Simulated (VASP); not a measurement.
# Se in VASP: single point with PBEsol

Aim: the single point of Se with PBEsol.

Everything below comes from runs of VASP 6.6.1. Logs are shortened: lines on timing, memory, paths and dates and some standing lists are left out, and cuts for length are marked.

## 1. The cell of the first run

The cell holds a sublattice, 2 atoms: a = 4.221 Å, b = 4.221 Å, c = 6.817 Å, α = 90.00°, β = 90.00°, γ = 120.00°.

## 2. Single point, PBEsol

INCAR reads:

```
PREC = Accurate
ENCUT = 400
EDIFF = 1E-6
ISMEAR = 0
SIGMA = 0.1
LREAL = False
LASPH = True
NELM = 120
ALGO = Normal
ISIF = 2
LWAVE = False
LCHARG = True
GGA = PS
LELF = True
LVHAR = True
NBANDS = 13
GGA_COMPAT = False
```

KPOINTS reads:

```
regular mesh
0
Gamma
  9 9 4
```

POSCAR reads:

```
Se
1.0
    4.2214672133      0.0000000000      0.0000000000
   -2.1107336067      3.6558978480      0.0000000000
    0.0000000000      0.0000000000      6.8167178300
Se
2
Direct
    0.6666666700      0.3333333300      0.8766877600
    0.3333333300      0.6666666700      0.3766877600
```

Potentials or basis: VASP PAW PBE potentials, release 64 (Se).

Started as:

```console
$ cat potpaw_PBE.64/Se/POTCAR > POTCAR
$ mpirun -np 1 vasp_std > vasp.out
```

OUTCAR:

```text
PREC = Accurate
   ENCUT = 400
   EDIFF = 1E-6
   ISMEAR = 0
   LREAL = False
   LASPH = True
   NELM = 120
   ISIF = 2
   GGA = PS

 ion  position               nearest neighbor table
   1  0.667  0.333  0.877-
   2  0.333  0.667  0.377-

  LATTYP: Found a hexagonal cell.
 ALAT       =     4.2214672133
 C/A-ratio  =     1.6147745524

  Lattice vectors:

 A1 = (   4.2214672133,   0.0000000000,   0.0000000000)
 A2 = (  -2.1107336067,   3.6558978480,   0.0000000000)
 A3 = (   0.0000000000,   0.0000000000,   6.8167178300)

Analysis of symmetry for initial positions (statically):
=====================================================================
 Subroutine PRICEL returns:
 Original cell was already a primitive cell.

 Routine SETGRP: Setting up the symmetry group for a
 hexagonal supercell.

 Subroutine GETGRP returns: Found 24 space group operations
 (whereof  6 operations were pure point group operations)
 out of a pool of 24 trial point group operations.

The static configuration has the point symmetry C_3v.
 The point group associated with its full space group is D_6h.

Analysis of symmetry for dynamics (positions and initial velocities):
=====================================================================
 Subroutine PRICEL returns:
 Original cell was already a primitive cell.

 Routine SETGRP: Setting up the symmetry group for a
 hexagonal supercell.

 Subroutine GETGRP returns: Found 24 space group operations
 (whereof  6 operations were pure point group operations)
 out of a pool of 24 trial point group operations.

The dynamic configuration has the point symmetry C_3v.
 The point group associated with its full space group is D_6h.

 Subroutine INISYM returns: Found 24 space group operations
 (whereof  6 operations are pure point group operations),
 and found     1 'primitive' translations

----------------------------------------------------------------------------------------

                                     Primitive cell

  volume of cell :     105.2041

  direct lattice vectors                    reciprocal lattice vectors
     4.221467213  0.000000000  0.000000000     0.236884464  0.136765309  0.000000000
    -2.110733607  3.655897848  0.000000000     0.000000000  0.273530619  0.000000000
     0.000000000  0.000000000  6.816717830     0.000000000  0.000000000  0.146698165

  length of vectors
     4.221467213  4.221467213  6.816717830     0.273530619  0.273530619  0.146698165

  position of ions in fractional coordinates (direct lattice)
     0.666666670  0.333333330  0.876687760
     0.333333330  0.666666670  0.376687760

  ion indices of the primitive-cell ions
   primitive index   ion index
                 1           1
                 2           2

----------------------------------------------------------------------------------------

 KPOINTS: regular mesh

Automatic generation of k-mesh.
 Grid dimensions read from file:
 generate k-points for:    9    9    4

 Generating k-lattice:

  Cartesian coordinates                     Fractional coordinates (reciprocal lattice)
     0.026320496  0.015196145  0.000000000     0.111111111  0.000000000  0.000000000
     0.000000000  0.030392291  0.000000000     0.000000000  0.111111111  0.000000000
     0.000000000  0.000000000  0.036674541     0.000000000  0.000000000  0.250000000

  Length of vectors
     0.030392291  0.030392291  0.036674541

  Shift w.r.t. Gamma in fractional coordinates (k-lattice)
     0.000000000  0.000000000  0.000000000

 Subroutine IBZKPT returns following result:
 ===========================================

 Found     36 irreducible k-points:

 Following reciprocal coordinates:
            Coordinates               Weight
  0.000000  0.000000  0.000000      1.000000
  0.111111 -0.000000  0.000000      6.000000
  0.222222 -0.000000  0.000000      6.000000
  0.333333 -0.000000  0.000000      6.000000
  0.444444 -0.000000  0.000000      6.000000
  0.111111  0.111111  0.000000      6.000000
[... 16 lines left out ...]
  0.333333  0.222222  0.250000     24.000000
  0.333333  0.333333  0.250000      4.000000
 [... further k-points ...]
   k-points           NKPTS =     36   k-points in BZ     NKDIM =     36   number of bands    NBANDS=     13
   number of dos      NEDOS =    301   number of ions     NIONS =      2
   total plane-waves  NPLWV =  37632
   dimension x,y,z NGX =    28 NGY =   28 NGZ =   48
   dimension x,y,z NGXF=    56 NGYF=   56 NGZF=   96
   ions per type =               2
   NGX,Y,Z   is equivalent  to a cutoff of  11.03, 11.03, 11.71 a.u.
   NGXF,Y,Z  is equivalent  to a cutoff of  22.05, 22.05, 23.41 a.u.
 SYSTEM =  unknown system
   PREC   = accura    normal or accurate (medium, high low for compatibility)
   ISTART =      0    job   : 0-new  1-cont  2-samecut
   ICHARG =      2    charge: 1-file 2-atom 10-const
   ISPIN  =      1    spin polarized calculation?
   LNONCOLLINEAR =      F non collinear calculations
   LSORBIT =      F    spin-orbit coupling
   LASPH  =      T    aspherical Exc in radial PAW
   ENCUT  =  400.0 eV  29.40 Ry    5.42 a.u.   6.88  6.88 11.12*2*pi/ulx,y,z
   NELM   =    120;   NELMIN=  2; NELMDL= -5     # of ELM steps
   EDIFF  = 0.1E-05   stopping-criterion for ELM
   LREAL  =      F    real-space projection
   EDIFFG = 0.1E-04   stopping-criterion for IOM
   NSW    =      0    number of steps for IOM
   IBRION =     -1    ionic relax: 0-MD 1-quasi-New 2-CG
   NFREE  =      0    steps in history (QN), initial steepest desc. (CG)
   ISIF   =      2    stress and relaxation
   ISYM   =      2    0-nonsym 1-usesym 2-fastsym
   POTIM  = 0.5000    time-step for ionic-motion
   TEBEG  =    0.0;   TEEND  =   0.0 temperature during run
   PSTRESS=    0.0 pullay stress
   NELECT =      12.0000    total number of electrons
   NUPDOWN=      -1.0000    fix difference up-down
   EMIN   =  10.00;   EMAX   =-10.00  energy-range for DOS
   EFERMI =   0.00;   METHOD = LEGACY
   ISMEAR =     0;   SIGMA  =   0.10  broadening in eV -4-tet -1-fermi 0-gaus
   EFERMI_NEDOS =   21; number of points for ismear=-14 and -15
   IALGO  =     38    algorithm
   IMIX   =      4    mixing-type and parameters
     AMIX     =   0.40;   BMIX     =  1.00
     AMIX_MAG =   1.60;   BMIX_MAG =  1.00
  volume/ion in A,a.u.               =      52.60       354.98
  Fermi-wavevector in a.u.,A,eV,Ry     =   0.793946  1.500340  8.576437  0.630350
  Thomas-Fermi vector in A             =   1.899982
   LORBIT       =      0    0 simple, 1 ext, 2 COOP (PROOUT), +10 PAW based schemes
   GGA     = PS    functional components
   LHFCALC =     F    Hartree Fock is set to
   AEXX    =    0.0000 exact exchange contribution
   IVDW    =     0    specifies the selected vdW correction
   LEPSILON=     F    determine dielectric tensor
   LRPA    =     F    only Hartree local field effects (RPA)
 non-spin polarized calculation
 Gauss-broadening in eV      SIGMA  =   0.10
  energy-cutoff  :      400.00
  volume of cell :      105.20
 maximum number of plane-waves:      1926
 NGX is ok and might be reduce to    28
   NGX = 13   NGY = 13   NGZ = 23

 number of electron      11.9999998 magnetization

 Free energy of the ion-electron system (eV)
  ---------------------------------------------------
  ext. energy  EPLUGINS =         0.00000000
  ---------------------------------------------------
  free energy    TOTEN  =        -2.48870604 eV

  energy without entropy =       -2.44661932  energy(sigma->0) =       -2.46766268

 E-fermi :  -2.3389     XC(G=0):  -6.7760

 val. band max:       -2.3460298239   @ k =   0.4444  -0.0000   0.0000
 cond. band min:      -2.3378365313   @ k =   0.1111  -0.0000   0.0000
 fundamental gap:      0.0081932926
 Fermi energy:        -2.3388555495

 k-point     1 :       0.0000    0.0000    0.0000
  band No.  band energies     occupation
      1     -13.9448      2.00000
      2     -13.6060      2.00000
      3      -4.0075      2.00000
      4      -2.0949      0.00056
      5      -2.0949      0.00056
      6      -1.8397      0.00000
      7      -1.8397      0.00000
      8      -1.8203      0.00000
      9       2.7367      0.00000
     10       4.5034      0.00000
     11       7.9625      0.00000
     12       7.9626      0.00000
     13       8.0321      0.00000

 k-point     2 :       0.1111   -0.0000    0.0000
  band No.  band energies     occupation
      1     -13.9134      2.00000
      2     -13.5910      2.00000
      3      -3.9331      2.00000
      4      -2.3378      0.98850
      5      -2.1645      0.01369
      6      -2.1001      0.00073
      7      -1.8595      0.00000
      8      -1.8513      0.00000
      9       3.1208      0.00000
     10       4.8529      0.00000
     11       7.2129      0.00000
     12       7.5771      0.00000
     13       8.2409      0.00000

 k-point     3 :       0.2222   -0.0000    0.0000
  band No.  band energies     occupation
      1     -13.8292      2.00000
      2     -13.5552      2.00000
      3      -3.7217      2.00000
      4      -2.8994      2.00000
      5      -2.6191      1.99993
      6      -2.3192      0.78089
      7      -1.9519      0.00000
      8      -1.9232      0.00000
      9       3.9536      0.00000
     10       5.4073      0.00000
     11       6.5825      0.00000
     12       6.7271      0.00000
     13       7.6239      0.00000
[... 305 lines left out ...]
 k-point    23 :       0.3333    0.2222    0.2500
  band No.  band energies     occupation
      1     -13.5811      2.00000
      2     -13.5259      2.00000
      3      -3.6562      2.00000
      4      -3.4847      2.00000
      5      -3.0710      2.00000
      6      -2.7064      2.00000
      7      -2.5162      1.98784
      8      -2.2301      0.12391
      9       5.0681      0.00000
     10       5.8168      0.00000
     11       6.1005      0.00000
     12       6.5260      0.00000
     13       7.3562      0.00000

 k-point    24 :       0.3333    0.3333    0.2500
  band No.  band energies     occupation
      1     -13.5406      2.00000
      2     -13.5406      2.00000
      3      -3.4214      2.00000
      4      -3.4177      2.00000
      5      -3.4177      2.00000
      6      -2.8939      2.00000
      7      -2.3748      1.38914
      8      -2.3748      1.38914
      9       5.2506      0.00000
     10       6.1043      0.00000
     11       6.1043      0.00000
     12       6.3990      0.00000
     13       7.5789      0.00000

 [... further k-points ...]

------------------------ aborting loop because EDIFF is reached ----------------------------------------

  FORCE on cell =-STRESS in cart. coord.  units (eV):
  Direction    XX          YY          ZZ          XY          YZ          ZX
  --------------------------------------------------------------------------------------
  -------------------------------------------------------------------------------------
  Total       -3.9585595     -3.9585595     -4.4740362      0.0000000      0.0000000      0.0000000
  in kB      -60.2857917    -60.2857917    -68.1361026      0.0000000      0.0000000      0.0000000
  external PRESSURE =     -62.9025620 kB  Pullay stress =       0.0000000 kB

 VOLUME and BASIS-vectors are now :
 -----------------------------------------------------------------------------
  energy-cutoff  :      400.00
  volume of cell :      105.20
      direct lattice vectors                 reciprocal lattice vectors
     4.221467213  0.000000000  0.000000000     0.236884464  0.136765309  0.000000000
    -2.110733607  3.655897848  0.000000000     0.000000000  0.273530619  0.000000000
     0.000000000  0.000000000  6.816717830     0.000000000  0.000000000  0.146698165

 POSITION                                       TOTAL-FORCE (eV/Angst)
 -----------------------------------------------------------------------------------
      2.11073      1.21863      5.97613        -0.000000      0.000000     -0.000000
     -0.00000      2.43727      2.56777         0.000000     -0.000000      0.000000
 -----------------------------------------------------------------------------------
    total drift:                                0.000002     -0.000001      0.000003

  FREE ENERGIE OF THE ION-ELECTRON SYSTEM (eV)
  ---------------------------------------------------
  free  energy   TOTEN  =        -2.4887060411 eV

  energy  without entropy=       -2.4466193155  energy(sigma->0) =       -2.46766268
```

Wall time 16 s (1 thread of Intel Xeon Platinum 8488C (Sapphire Rapids), shared host); peak memory 0.19 GiB.

Results:

```yaml
Free_energy: -2.4887 eV
Pressure: -6.3 GPa
Band_gap_on_the_k_mesh: zero (bands 6 and 7 overlap by 0.85 eV)
```

Caveat: the PAW data sets were made with another functional, which shifts forces and pressure a little.
